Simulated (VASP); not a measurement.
# CoSn3 (Fm-3m) in VASP: single point with r2SCAN

Aim: the single point of CoSn3 with r2SCAN.

All numbers are computed with VASP 6.6.1; they aren't measurements. Logs are shortened: lines on timing, memory, paths and dates and some standing lists are left out, and cuts for length are marked.

### 1 The cell of the first run

The structure is cubic, space group Fm-3m (No. 225). Conventional cell: a = 7.202 Å, b = 7.202 Å, c = 7.202 Å, α = 90.00°, β = 90.00°, γ = 90.00°. Within 4.1 Å of Sn (site symmetry -43m) lie 10 Sn at 3.12 to 3.60 Å and 4 Co at 3.12 Å. Sn (site symmetry m-3m) has 8 Sn at 3.12 Å and 6 Co at 3.60 Å within 4.1 Å. Co (site symmetry m-3m) has 14 Sn at 3.12 to 3.60 Å within 4.1 Å.

### 2 Single point, r2SCAN, collinear spin

Input file POSCAR:

```
CoSn3
1.0
    0.0000000000      3.6010275214      3.6010275214
    3.6010275214      0.0000000000      3.6010275214
    3.6010275214      3.6010275214      0.0000000000
Sn Co
3 1
Direct
    0.2500000000      0.2500000000      0.2500000000
    0.7500000000      0.7500000000      0.7500000000
    0.5000000000      0.5000000000      0.5000000000
    0.0000000000      0.0000000000      0.0000000000
```

Input file INCAR.step1:

```
SYSTEM = CoSn3
  PREC = Accurate
  ENCUT = 520
  ISMEAR = 0
  SIGMA = 0.1
  LREAL = .FALSE.
  LASPH = .TRUE.
  NELM = 150
  ISPIN = 2
  MAGMOM = -0.22 -0.22 -0.09 1.51
  NUPDOWN = 0.38
  LMAXMIX = 4
  NBANDS = 38
  GGA = PE
  ALGO = Normal
  EDIFF = 1E-4
  LWAVE = .TRUE.
  LCHARG = .FALSE.
```

Input file INCAR.step2:

```
SYSTEM = CoSn3
  PREC = Accurate
  ENCUT = 520
  EDIFF = 1E-6
  ISMEAR = 0
  SIGMA = 0.1
  LREAL = .FALSE.
  LASPH = .TRUE.
  NELM = 150
  ALGO = Normal
  ISIF = 2
  LWAVE = .FALSE.
  LCHARG = .TRUE.
  ISPIN = 2
  MAGMOM = -0.22 -0.22 -0.09 1.51
  LORBIT = 11
  NUPDOWN = 0.38
  LMAXMIX = 4
  METAGGA = R2SCAN
  LMIXTAU = .TRUE.
  LELF = .TRUE.
  LVHAR = .TRUE.
  NBANDS = 38
  ISTART = 1
```

Input file KPOINTS:

```
regular mesh
0
G
  10 10 10
  0 0 0
```

Potentials or basis: VASP PAW PBE potentials, release 64 (Sn_d, Co).

Command:

```bash
$ cat potpaw_PBE.64/Sn_d/POTCAR potpaw_PBE.64/Co/POTCAR > POTCAR
$ cp INCAR.step1 INCAR
$ mpirun -np 1 vasp_std > vasp.out
$ cp INCAR.step2 INCAR
$ mpirun -np 1 vasp_std > vasp.out
```

OUTCAR:

```text
SYSTEM = CoSn3
   PREC = Accurate
   ENCUT = 520
   EDIFF = 1E-6
   ISMEAR = 0
   LREAL = .FALSE.
   LASPH = .TRUE.
   NELM = 150
   ISIF = 2
   ISPIN = 2
   LORBIT = 11
   NUPDOWN = 0.38
   METAGGA = R2SCAN
   ISTART = 1

 ion  position               nearest neighbor table
   1  0.250  0.250  0.250-   3 3.12   4 3.12   4 3.12   4 3.12   4 3.12   3 3.12   3 3.12   3 3.12
                             2 3.60   2 3.60   2 3.60   2 3.60   2 3.60   2 3.60
   2  0.750  0.750  0.750-   3 3.12   4 3.12   3 3.12   3 3.12   3 3.12   4 3.12   4 3.12   4 3.12
                             1 3.60   1 3.60   1 3.60   1 3.60   1 3.60   1 3.60
   3  0.500  0.500  0.500-   1 3.12   2 3.12   1 3.12   1 3.12   1 3.12   2 3.12   2 3.12   2 3.12

   4  0.000  0.000  0.000-   1 3.12   2 3.12   2 3.12   2 3.12   2 3.12   1 3.12   1 3.12   1 3.12

  LATTYP: Found a face centered cubic cell.
 ALAT       =     7.2020550428

  Lattice vectors:

 A1 = (   0.0000000000,   3.6010275214,   3.6010275214)
 A2 = (   3.6010275214,   0.0000000000,   3.6010275214)
 A3 = (   3.6010275214,   3.6010275214,   0.0000000000)

Analysis of symmetry for initial positions (statically):
=====================================================================
 Subroutine PRICEL returns:
 Original cell was already a primitive cell.

 Routine SETGRP: Setting up the symmetry group for a
 face centered cubic supercell.

 Subroutine GETGRP returns: Found 48 space group operations
 (whereof 48 operations were pure point group operations)
 out of a pool of 48 trial point group operations.

The static configuration has the point symmetry O_h .

Analysis of symmetry for dynamics (positions and initial velocities):
=====================================================================
 Subroutine PRICEL returns:
 Original cell was already a primitive cell.

 Routine SETGRP: Setting up the symmetry group for a
 face centered cubic supercell.

 Subroutine GETGRP returns: Found 48 space group operations
 (whereof 48 operations were pure point group operations)
 out of a pool of 48 trial point group operations.

The dynamic configuration has the point symmetry O_h .

Analysis of structural, dynamic, and magnetic symmetry:
=====================================================================
 Subroutine PRICEL returns:
 Original cell was already a primitive cell.

 Routine SETGRP: Setting up the symmetry group for a
 face centered cubic supercell.

 Subroutine GETGRP returns: Found 48 space group operations
 (whereof 48 operations were pure point group operations)
 out of a pool of 48 trial point group operations.

The overall configuration has the point symmetry O_h .

 Subroutine INISYM returns: Found 48 space group operations
 (whereof 48 operations are pure point group operations),
 and found     1 'primitive' translations

----------------------------------------------------------------------------------------

                                     Primitive cell

  volume of cell :      93.3919

  direct lattice vectors                    reciprocal lattice vectors
     0.000000000  3.601027521  3.601027521    -0.138849258  0.138849258  0.138849258
     3.601027521  0.000000000  3.601027521     0.138849258 -0.138849258  0.138849258
     3.601027521  3.601027521  0.000000000     0.138849258  0.138849258 -0.138849258

  length of vectors
     5.092621959  5.092621959  5.092621959     0.240493970  0.240493970  0.240493970

  position of ions in fractional coordinates (direct lattice)
     0.250000000  0.250000000  0.250000000
     0.750000000  0.750000000  0.750000000
     0.500000000  0.500000000  0.500000000
     0.000000000  0.000000000  0.000000000

  ion indices of the primitive-cell ions
   primitive index   ion index
                 1           1
                 2           2
                 3           3
                 4           4

----------------------------------------------------------------------------------------

 KPOINTS: regular mesh

Automatic generation of k-mesh.
 Grid dimensions read from file:
 generate k-points for:   10   10   10

 Generating k-lattice:

  Cartesian coordinates                     Fractional coordinates (reciprocal lattice)
    -0.013884926  0.013884926  0.013884926     0.100000000  0.000000000  0.000000000
     0.013884926 -0.013884926  0.013884926     0.000000000  0.100000000  0.000000000
     0.013884926  0.013884926 -0.013884926     0.000000000  0.000000000  0.100000000

  Length of vectors
     0.024049397  0.024049397  0.024049397

  Shift w.r.t. Gamma in fractional coordinates (k-lattice)
     0.000000000  0.000000000  0.000000000

 Subroutine IBZKPT returns following result:
 ===========================================

 Found     47 irreducible k-points:

 Following reciprocal coordinates:
            Coordinates               Weight
  0.000000  0.000000  0.000000      1.000000
  0.100000  0.000000  0.000000      8.000000
  0.200000  0.000000  0.000000      8.000000
  0.300000  0.000000  0.000000      8.000000
  0.400000  0.000000  0.000000      8.000000
  0.500000  0.000000  0.000000      4.000000
[... 16 lines left out ...]
  0.300000  0.300000  0.000000      6.000000
  0.400000  0.300000  0.000000     24.000000
 [... further k-points ...]
   k-points           NKPTS =     47   k-points in BZ     NKDIM =     47   number of bands    NBANDS=     38
   number of dos      NEDOS =    301   number of ions     NIONS =      4
   total plane-waves  NPLWV =  64000
   dimension x,y,z NGX =    40 NGY =   40 NGZ =   40
   dimension x,y,z NGXF=    80 NGYF=   80 NGZF=   80
   ions per type =               3   1
   NGX,Y,Z   is equivalent  to a cutoff of  13.06, 13.06, 13.06 a.u.
   NGXF,Y,Z  is equivalent  to a cutoff of  26.12, 26.12, 26.12 a.u.
 SYSTEM =  CoSn3
   PREC   = accura    normal or accurate (medium, high low for compatibility)
   ISTART =      1    job   : 0-new  1-cont  2-samecut
   ICHARG =      0    charge: 1-file 2-atom 10-const
   ISPIN  =      2    spin polarized calculation?
   LNONCOLLINEAR =      F non collinear calculations
   LSORBIT =      F    spin-orbit coupling
   LASPH  =      T    aspherical Exc in radial PAW
   ENCUT  =  520.0 eV  38.22 Ry    6.18 a.u.   9.47  9.47  9.47*2*pi/ulx,y,z
   NELM   =    150;   NELMIN=  2; NELMDL=  0     # of ELM steps
   EDIFF  = 0.1E-05   stopping-criterion for ELM
   LREAL  =      F    real-space projection
   EDIFFG = 0.1E-04   stopping-criterion for IOM
   NSW    =      0    number of steps for IOM
   IBRION =     -1    ionic relax: 0-MD 1-quasi-New 2-CG
   NFREE  =      0    steps in history (QN), initial steepest desc. (CG)
   ISIF   =      2    stress and relaxation
   ISYM   =      2    0-nonsym 1-usesym 2-fastsym
   POTIM  = 0.5000    time-step for ionic-motion
   TEBEG  =    0.0;   TEEND  =   0.0 temperature during run
   PSTRESS=    0.0 pullay stress
   NELECT =      51.0000    total number of electrons
   NUPDOWN=       0.3800    fix difference up-down
   EMIN   =  10.00;   EMAX   =-10.00  energy-range for DOS
   EFERMI =   0.00;   METHOD = LEGACY
   ISMEAR =     0;   SIGMA  =   0.10  broadening in eV -4-tet -1-fermi 0-gaus
   EFERMI_NEDOS =   21; number of points for ismear=-14 and -15
   IALGO  =     38    algorithm
   IMIX   =      4    mixing-type and parameters
     AMIX     =   0.40;   BMIX     =  1.00
     AMIX_MAG =   1.60;   BMIX_MAG =  1.00
  volume/ion in A,a.u.               =      23.35       157.56
  Fermi-wavevector in a.u.,A,eV,Ry     =   1.338120  2.528680 24.362124  1.790566
  Thomas-Fermi vector in A             =   2.466615
   LORBIT       =     11    0 simple, 1 ext, 2 COOP (PROOUT), +10 PAW based schemes
   METAGGA = R2SCAN    functional components
   LHFCALC =     F    Hartree Fock is set to
   AEXX    =    0.0000 exact exchange contribution
   IVDW    =     0    specifies the selected vdW correction
   LEPSILON=     F    determine dielectric tensor
   LRPA    =     F    only Hartree local field effects (RPA)
 spin polarized calculation
 Gauss-broadening in eV      SIGMA  =   0.10
  energy-cutoff  :      520.00
  volume of cell :       93.39
 maximum number of plane-waves:      2565
 NGX is ok and might be reduce to    40

 number of electron      51.0000011 magnetization       0.3800001

 Free energy of the ion-electron system (eV)
  ---------------------------------------------------
  ext. energy  EPLUGINS =         0.00000000
  ---------------------------------------------------
  free energy    TOTEN  =       -84.68803425 eV

  energy without entropy =      -84.67475431  energy(sigma->0) =      -84.68139428

 E-fermi :   8.5277     XC(G=0): -11.6500

 val. band max:        8.5210052570   @ k =  -0.3000   0.2000   0.0000
 cond. band min:       7.7205382288   @ k =   0.4000   0.1000   0.0000
 fundamental gap:     -0.8004670282
 Fermi energy:         7.6991656786

 spin component 1

 k-point     1 :       0.0000    0.0000    0.0000
  band No.  band energies     occupation
      1     -14.2272      1.00000
      2     -14.2272      1.00000
      3     -14.2272      1.00000
      4     -14.1916      1.00000
      5     -14.1916      1.00000
      6     -13.9428      1.00000
[... 29 lines left out ...]
     36      20.3542      0.00000
     37      20.3543      0.00000

 k-point     2 :       0.1000    0.0000    0.0000
  band No.  band energies     occupation
      1     -14.2290      1.00000
      2     -14.2290      1.00000
      3     -14.2273      1.00000
      4     -14.1891      1.00000
      5     -14.1891      1.00000
      6     -13.9408      1.00000
[... 29 lines left out ...]
     36      19.3490      0.00000
     37      19.9138      0.00000
[... 838 lines left out ...]
     36      16.2215      0.00000
     37      16.3033      0.00000

 k-point    24 :       0.4000    0.3000    0.0000
  band No.  band energies     occupation
      1     -14.2497      1.00000
      2     -14.2483      1.00000
      3     -14.2134      1.00000
      4     -14.1728      1.00000
      5     -14.1590      1.00000
      6     -13.9479      1.00000
[... 29 lines left out ...]
     36      15.7223      0.00000
     37      16.6666      0.00000

 [... further k-points ...]

 spin component 2

 k-point     1 :       0.0000    0.0000    0.0000
  band No.  band energies     occupation
      1     -14.2589      1.00000
      2     -14.2589      1.00000
      3     -14.2589      1.00000
      4     -14.2246      1.00000
      5     -14.2246      1.00000
      6     -13.9885      1.00000
[... 29 lines left out ...]
     36      20.2944      0.00000
     37      20.2944      0.00000

 k-point     2 :       0.1000    0.0000    0.0000
  band No.  band energies     occupation
      1     -14.2609      1.00000
      2     -14.2609      1.00000
      3     -14.2593      1.00000
      4     -14.2220      1.00000
      5     -14.2220      1.00000
      6     -13.9859      1.00000
[... 29 lines left out ...]
     36      19.2622      0.00000
     37      19.8250      0.00000
[... 838 lines left out ...]
     36      16.0620      0.00000
     37      16.1954      0.00000

 k-point    24 :       0.4000    0.3000    0.0000
  band No.  band energies     occupation
      1     -14.2831      1.00000
      2     -14.2816      1.00000
      3     -14.2452      1.00000
      4     -14.2054      1.00000
      5     -14.1898      1.00000
      6     -13.9868      1.00000
[... 29 lines left out ...]
     36      15.6557      0.00000
     37      16.5418      0.00000

 [... further k-points ...]

 [bands above 37 left out]

------------------------ aborting loop because EDIFF is reached ----------------------------------------

  FORCE on cell =-STRESS in cart. coord.  units (eV):
  Direction    XX          YY          ZZ          XY          YZ          ZX
  --------------------------------------------------------------------------------------
  -------------------------------------------------------------------------------------
  Total       -2.0745180     -2.0745180     -2.0745180      0.0000000      0.0000000      0.0000000
  in kB      -35.5892199    -35.5892199    -35.5892199      0.0000000      0.0000000      0.0000000
  external PRESSURE =     -35.5892199 kB  Pullay stress =       0.0000000 kB

 VOLUME and BASIS-vectors are now :
 -----------------------------------------------------------------------------
  energy-cutoff  :      520.00
  volume of cell :       93.39
      direct lattice vectors                 reciprocal lattice vectors
     0.000000000  3.601027521  3.601027521    -0.138849258  0.138849258  0.138849258
     3.601027521  0.000000000  3.601027521     0.138849258 -0.138849258  0.138849258
     3.601027521  3.601027521  0.000000000     0.138849258  0.138849258 -0.138849258

 POSITION                                       TOTAL-FORCE (eV/Angst)
 -----------------------------------------------------------------------------------
      1.80051      1.80051      1.80051         0.000000      0.000000      0.000000
      5.40154      5.40154      5.40154        -0.000000     -0.000000     -0.000000
      3.60103      3.60103      3.60103        -0.000000      0.000000     -0.000000
      0.00000      0.00000      0.00000        -0.000000      0.000000     -0.000000
 -----------------------------------------------------------------------------------
    total drift:                               -0.000000     -0.000000      0.000000

  FREE ENERGIE OF THE ION-ELECTRON SYSTEM (eV)
  ---------------------------------------------------
  free  energy   TOTEN  =       -84.6880342469 eV

  energy  without entropy=      -84.6747543091  energy(sigma->0) =      -84.68139428

 total charge

# of ion       s       p       d       tot
------------------------------------------
    1        1.226   0.987   9.984  12.197
    2        1.226   0.987   9.984  12.197
    3        1.264   0.955   9.998  12.217
    4        0.319   0.182   7.322   7.823
--------------------------------------------------
tot          4.034   3.111  37.287  44.433

 magnetization (x)

# of ion       s       p       d       tot
------------------------------------------
    1       -0.004  -0.181  -0.011  -0.196
    2       -0.004  -0.181  -0.011  -0.196
    3       -0.034  -0.022  -0.016  -0.072
    4       -0.012  -0.026   1.411   1.373
--------------------------------------------------
tot         -0.054  -0.411   1.374   0.909
```

Wall time 10 min (1 thread of Intel Xeon 6975P-C (Granite Rapids), shared host); peak memory 0.48 GiB.

What came out:

* Free energy: -84.6880 eV
* Pressure: -3.6 GPa
* Net moment: 0.38 μB per cell
* Site moments: Sn -0.20, -0.07 (each value once); Co +1.37 μB
* Valence electrons inside the program's atomic spheres: Sn 12.20, 12.22 (each value once); Co 7.82

Caveat: the cell stands under tension; the PAW data sets were made with another functional, which shifts forces and pressure a little; spin-orbit coupling is left out, which moves the levels of the heavy elements; the total moment is fixed, so each spin has its own Fermi level and the state may be an excited one.
